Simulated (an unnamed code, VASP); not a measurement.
**Bi2Te3: VASP beside the unnamed code**

POSCAR

```
Bi2Te3
1.0
    2.2396401186      1.2930568254     10.6626149699
   -2.2396401186      1.2930568254     10.6626149699
    0.0000000000     -2.5861136507     10.6626149699
Bi Te
2 3
Direct
    0.3967385352      0.3967385352      0.3967385352
    0.6032614648      0.6032614648      0.6032614648
    0.2172509331      0.2172509331      0.2172509331
    0.7827490669      0.7827490669      0.7827490669
    0.0000000000      0.0000000000      0.0000000000
```

Contents of INCAR.step1:

```
SYSTEM = Bi2Te3
ALGO = Normal
EDIFF = 1E-4
ENCUT = 520
GGA = PE
ISMEAR = 0
LASPH = .True.
LCHARG = .False.
LREAL = .False.
LWAVE = .True.
NBANDS = 32
NELM = 80
PREC = Accurate
SIGMA = 0.01
```

INCAR.step2

```
SYSTEM = Bi2Te3
ALGO = Normal
EDIFF = 1E-6
ENCUT = 520
ISIF = 2
ISMEAR = 0
ISTART = 1
LASPH = .True.
LCHARG = .False.
LMIXTAU = .True.
LREAL = .False.
LWAVE = .False.
METAGGA = R2SCAN
NBANDS = 32
NELM = 80
PREC = Accurate
SIGMA = 0.01
```

Contents of KPOINTS:

```
k-points
0
Gamma
  8 8 8
  0 0 0
```

Input for the unnamed code:

```yaml
crystal:
  lattice:
    - [2.2396401186, 1.2930568254, 10.6626149699]
    - [-2.2396401186, 1.2930568254, 10.6626149699]
    - [0.0, -2.5861136507, 10.6626149699]
  atoms:
    - { symbol: Bi, position: [0.3967385352, 0.3967385352, 0.3967385352] }
    - { symbol: Bi, position: [0.6032614648, 0.6032614648, 0.6032614648] }
    - { symbol: Te, position: [0.2172509331, 0.2172509331, 0.2172509331] }
    - { symbol: Te, position: [0.7827490669, 0.7827490669, 0.7827490669] }
    - { symbol: Te, position: [0.0, 0.0, 0.0] }
kpoints:
  mp_grid: { grid: [8, 8, 8] }
  band_path:
    path:
      - [0.0, 0.0, 0.0]
      - [0.5, 0.5, 0.5]
      - [0.8235290352, 0.1764709648, 0.5]
      - [0.5, -0.1764709648, 0.1764709648]
      - [0.5, 0.0, 0.0]
      - [0.3382354824, -0.3382354824, 0.0]
      - [0.6617645176, 0.0, 0.3382354824]
      - [0.5, 0.0, 0.5]
      - [0.328125, 0.424479, 0.424479]
    npoints: 1
hamiltonian:
  xc: r2scan
scf:
  occupations: { method: fixed }
  n_extra_bands: 5
output:
  forces: true
  stress: true
  eigenvalues: true
```

Change from the starting cell: hydrostatic strain +2.0%.

Alike in both runs: task single point; functional r2SCAN; k mesh 8 × 8 × 8; no spin polarisation.

```csv
,VASP,unnamed code
version,VASP 6.6.1,unnamed code
potentials or method,"VASP PAW PBE potentials, release 64 (Bi_d, Te)","plane waves, PAW"
plane-wave cutoff (eV),520,500
occupations,"gaussian, width 0.01 eV",fixed
valence electrons in the cell,48,78
```

The unnamed code gave:

```
gap on the k mesh at the Fermi level (eV)                     : 0.77
pressure (GPa)                                                : -0.7
traceless stress, the component that is largest in VASP (GPa) : 0.52
rms of the force components (eV/Å)                            : 0.019
```

Q: What did VASP give for the same quantities?

A: gap on the k mesh at the Fermi level (eV): 0.76; pressure (GPa): -0.7; traceless stress, the component that is largest in VASP (GPa): 0.52; rms of the force components (eV/Å): 0.013.

VASP's potentials were made for PBE, not for r2SCAN. Atom by atom the forces differ by 0.006 eV/Å (rms over components). VASP's potentials hold 48 valence electrons a cell and the unnamed code's 78, so a difference there can come from the potentials and not from the codes.

Neither program's run includes spin-orbit coupling.

How long it took:

|  | VASP | unnamed code |
| --- | --- | --- |
| wall time | not given | 24 s |
| run on | 1 core | 2 threads |
| processor | Intel Xeon 6975P-C (Granite Rapids) | AMD EPYC 7R13 (Zen 3) |
| launch command | `mpirun -np 1 vasp_std > vasp.out` | `dft run input.yaml --threads 2 --pin off --max-ram 29491MiB --backend cpu --events-out ev --progress --plain --runs-dir out` |

Each time is that of a single run on a host shared with other jobs, which can slow it. A run may also have computed things that aren't shown. The unnamed code was a development build. These times show the scale of the cost.
